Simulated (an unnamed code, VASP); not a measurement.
## WS2 in VASP and in the unnamed code

INCAR

```
PREC     = Accurate       # precision mode
ENCUT    = 400            # plane-wave cutoff, eV
EDIFF    = 1E-6           # SCF threshold, eV
ISMEAR   = 0              # smearing method
SIGMA    = 0.04           # smearing width, eV
LREAL    = F              # projectors in reciprocal space
LASPH    = T              # aspherical terms in the spheres
NELM     = 120            # most SCF steps
ALGO     = Normal         # electronic algorithm
ISIF     = 2              # what is computed and relaxed
LWAVE    = F              # write WAVECAR
LCHARG   = T              # write CHGCAR
LDIPOL   = T            
IDIPOL   = 3            
DIPOL    = 0.5 0.5 0.378
GGA      = PS             # functional
IVDW     = 13             # dispersion correction
LELF     = T              # ELF
LVHAR    = T            
LVACPOTAV= T            
NBANDS   = 20             # bands
GGA_COMPAT= F            
NELMDL   = -8
```

The input KPOINTS:

```
Automatic mesh
0
Gamma
  12 12 1
```

POSCAR

```
WS2
1.0
    3.1580815252      0.0000000000      0.0000000000
   -1.5790407626      2.7349788280      0.0000000000
    0.0000000000      0.0000000000     24.5400000000
S W
2 1
Direct
    0.6666666667      0.3333333333      0.3141712121
    0.6666666667      0.3333333333      0.4412907391
    0.3333333333      0.6666666667      0.3777320406
```

Input for the unnamed code:

```yaml
crystal:
  lattice:
    - [3.1580815252, 0.0, 0.0]
    - [-1.5790407626, 2.734978828, 0.0]
    - [0.0, 0.0, 24.54]
  atoms:
    - { symbol: S, position: [0.6666666667, 0.3333333333, 0.3141712121] }
    - { symbol: W, position: [0.3333333333, 0.6666666667, 0.3777320406] }
    - { symbol: S, position: [0.6666666667, 0.3333333333, 0.4412907391] }
basis:
  ecutwfc: 420
kpoints:
  mp_grid: { grid: [12, 12, 1] }
hamiltonian:
  xc: pbesol
  dispersion: d4
  pseudopotentials: { kind: paw, paw: { folder: soft_1 } }
scf:
  occupations: { method: gaussian, width: 0.04 }
  n_extra_bands: 7
  max_iter: 160
output:
  forces: true
  eigenvalues: true
  write_density: true
  write_potential: true
  elf: true
  volumetric_format: npy
efield:
  axis: 3
  dipole_correction: true
```

Alike in both runs: task single point; functional PBEsol; dispersion D4; k mesh 12 × 12 × 1; occupations gaussian, width 0.04 eV; no spin polarisation.

```csv
,VASP,unnamed code
version,VASP 6.6.1,unnamed code
potentials or method,"VASP PAW PBE potentials, release 64 (S, W_sv), cutoff 400 eV","scalar-relativistic, plane waves, PAW"
valence electrons in the cell,26,26
```

VASP gave:

- gap on the k mesh at the Fermi level (eV): 1.88
- least direct gap on the mesh (eV): 1.88
- rms of the force components (eV/Å): 0.014

Problem. Estimate the unnamed code's values.

Solution. gap on the k mesh at the Fermi level (eV): 1.87; least direct gap on the mesh (eV): 1.87; rms of the force components (eV/Å): 0.006.

VASP's potentials were made for PBE, not for PBEsol, and the unnamed code warns of the same on its side.

Neither program's run includes spin-orbit coupling.

Cost of the runs:

- unnamed code: 4.9 s of wall time on 2 threads of an Intel Xeon Platinum 8259CL (Skylake/Cascade Lake), started by `dft run input.yaml --threads 2 --pin off --max-ram 5120MiB --backend cpu --events-out ev --progress --plain --runs-dir out`.

Each time is that of a single run on a host shared with other jobs, which can slow it. A time includes anything else that the run computed. The unnamed code was a development build.
